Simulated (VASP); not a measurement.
Here is a VASP 6.6.1 calculation.

File INCAR:

```
PREC = Accurate
ENCUT = 600
EDIFF = 1E-6
ISMEAR = 0
SIGMA = 0.15
LREAL = False
LASPH = True
NELM = 120
ALGO = Normal
ISIF = 2
LWAVE = False
LCHARG = False
GGA = PE
NBANDS = 26
GGA_COMPAT = False
```

File KPOINTS:

```
Automatic mesh
0
Gamma
  10 10 10
```

Contents of POSCAR:

```
Al2Cu
1.0
   -3.0261888770      3.0261888770      2.4416174512
    3.0261888770     -3.0261888770      2.4416174512
    3.0261888770      3.0261888770     -2.4416174512
Al Cu
4 2
Direct
    0.1337587107      0.7039733647      0.7810457387
    0.6966386160      0.8565034558      0.4661775064
    0.7919117343      0.3085352850      0.1820724104
    0.3442337824      0.1389714349      0.4923041010
    0.8647234188      0.8721684369      0.1069357603
    0.1687337377      0.1198480228     -0.0285355169
```

Potentials or basis: VASP PAW PBE potentials, release 64 (Al, Cu).

The run is started by

```bash
$ cat potpaw_PBE.64/Al/POTCAR potpaw_PBE.64/Cu/POTCAR > POTCAR
$ mpirun -np 1 vasp_std > vasp.out
```

Q: What does it give for the band gap on the k mesh?

A: Zero (bands 17 and 18 overlap by 3.45 eV).

Q: What does it give for the pressure?

A: 30.8 GPa.

Stress tensor (GPa, compression positive):
```
 31.12   1.30 -10.19
  1.30  18.28  -4.01
-10.19  -4.01  42.98
```

Caveat: the cell differs from its parent crystal (atoms moved at random); atoms lie so close that the PAW spheres overlap strongly, which falsifies energies and pressures; the stress differs along the axes, from 18 to 43 GPa; forces of over 1 eV/Å act on the atoms, so gaps and moduli don't describe the material at rest.

Timing: a run of the PBE single point behind this (6 atoms in its input) took 17 min of wall time on one MPI rank of Intel Xeon 6975P-C (Granite Rapids). The host was shared, so the time is rough.
